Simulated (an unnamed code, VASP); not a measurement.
## One calculation of In2Te2O, two programs

```
In Te O
1.0
    -2.11626    2.11626    8.30083
     2.11626   -2.11626    8.30083
     2.11626    2.11626   -8.30083
In Te O
2 2 1
Cartesian
  0.0000 0.0000 5.2608
  0.0000 0.0000 11.3408
  0.0000 0.0000 14.5373
  0.0000 0.0000 2.0644
  0.0000 0.0000 0.0000
```

Change from the starting cell: species swapped into the Rb2NiO2 type (I4/mmm, No. 139).

Alike in both runs: functional PBE; k mesh 6 × 6 × 6; occupations gaussian, width 0.1 eV; no spin polarisation.

The unnamed code relaxed the structure, and its values are those at the end. VASP's run is a single point on that final structure, the one shown.

|  | VASP | unnamed code |
| --- | --- | --- |
| version | VASP 6.6.1 | unnamed code |
| potentials or method | VASP PAW PBE potentials, release 64 (In_d, Te, O) | scalar-relativistic, plane waves, PAW |
| plane-wave cutoff (eV) | 520 | 420 |
| valence electrons in the cell | 44 | 64 |

|  | VASP | unnamed code | unnamed code less VASP |
| --- | --- | --- | --- |
| gap on the k mesh at the Fermi level (eV) | none | none | - |
| pressure (GPa) | 0.0 | 0.0 | +0.07 |
| rms of the force components (eV/Å) | 0.013 | 0.002 | -0.0117 |

A gap of «none» marks a metal or a gap that the smearing closes. The functional is the same, so the differences come from potentials, cutoffs and numerics. VASP's potentials hold 44 valence electrons a cell and the unnamed code's 64, so a difference there can come from the potentials and not from the codes.

Neither program's run includes spin-orbit coupling.

Time and hardware:

- unnamed code: 238 s of wall time on 1 thread of an AMD EPYC (Zen 3), started by `dft run input.yaml --threads 1 --pin off --max-ram 2560MiB --backend cpu --events-out ev --progress --plain --runs-dir out`.

Each run was timed once on a shared host, so it is rough. The unnamed code's time covers its whole relaxation, of 12 steps. The unnamed code was a development build.
